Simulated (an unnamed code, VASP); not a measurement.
One calculation of Co, two programs

INCAR

```
SYSTEM = Co
PREC = Accurate
ENCUT = 520
EDIFF = 1E-6
ISMEAR = -1
SIGMA = 0.05
LREAL = .FALSE.
LASPH = .TRUE.
NELM = 150
ALGO = Normal
ISIF = 2
LWAVE = .FALSE.
LCHARG = .TRUE.
ISPIN = 2
MAGMOM = 2 2 2 2
LORBIT = 11
LMAXMIX = 4
LELF = .TRUE.
LVHAR = .TRUE.
NBANDS = 30
```

The input KPOINTS:

```
regular mesh
0
G
  12 12 4
  0 0 0
```

Contents of POSCAR:

```
Co
1.0
    2.4201280013      0.0000000000      0.0000000000
   -1.2100640007      2.0958923296      0.0000000000
    0.0000000000      0.0000000000      7.9231214745
Co
4
Direct
    0.6666666667      0.3333333333      0.7500000000
    0.0000000000      0.0000000000      0.5000000000
    0.3333333333      0.6666666667      0.2500000000
    0.0000000000      0.0000000000      0.0000000000
```

The input input.yaml:

```yaml
crystal:
  lattice:
    - [2.4201280013, 0.0, 0.0]
    - [-1.2100640007, 2.0958923296, 0.0]
    - [0.0, 0.0, 7.9231214745]
  atoms:
    - { symbol: Co, position: [0.6666666667, 0.3333333333, 0.75], spin: 2.0 }
    - { symbol: Co, position: [0.0, 0.0, 0.5], spin: 2.0 }
    - { symbol: Co, position: [0.3333333333, 0.6666666667, 0.25], spin: 2.0 }
    - { symbol: Co, position: [0.0, 0.0, 0.0], spin: 2.0 }
kpoints:
  mp_grid: { grid: [12, 12, 4] }
scf:
  occupations: { method: fermi_dirac, width: 0.05 }
hamiltonian:
  xc: lda
  pseudopotentials: { kind: all_electron, lapw: { basis_error: 0.002 } }
magnetization:
  spin_polarized: true
output:
  forces: true
  stress: true
  eigenvalues: true
```

Change from the starting cell: volume scaled by 0.94.

Alike in both runs: task single point; functional LDA; k mesh 12 × 12 × 4; occupations fermi-dirac, width 0.05 eV; collinear spin.

```csv
,VASP,unnamed code
version,VASP 6.6.1,unnamed code
potentials or method,"VASP PAW LDA potentials, release 64 (Co), cutoff 520 eV","all-electron LAPW, scalar-relativistic"
```

VASP gave:

| Item | Value |
| --- | --- |
| gap on the k mesh at the Fermi level (eV) | none |
| pressure (GPa) | -1.9 |
| traceless stress, the component that is largest in VASP (GPa) | -2.22 |
| net moment per atom (μB) | 1.49 |
| size of the moment on the site where the two differ most (μB) | 1.49 |

**Question.** Which values does the unnamed code return?

**Answer.** gap on the k mesh at the Fermi level (eV): none; pressure (GPa): -0.9; traceless stress, the component that is largest in VASP (GPa): -2.38; net moment per atom (μB): 1.51; size of the moment on the site where the two differ most (μB): 1.56.

LDA's correlation is that of Perdew and Zunger in VASP and of Perdew and Wang (1992) in the unnamed code. Site moments also hang on the region over which each program counts them. A gap of «none» marks a metal or a gap that the smearing closes. The unnamed code ran all-electron here, and VASP with PAW potentials.

Time and hardware:

- unnamed code: 29 s of wall time on 4 threads of an Arm Neoverse V1, started by `dft run input.yaml --threads 4 --pin off --max-ram 12288MiB --backend cpu --events-out ev --progress --plain --runs-dir out`.

Each time is that of a single run on a shared host, so it is rough. A time includes anything else that the run computed. The unnamed code was a development build.
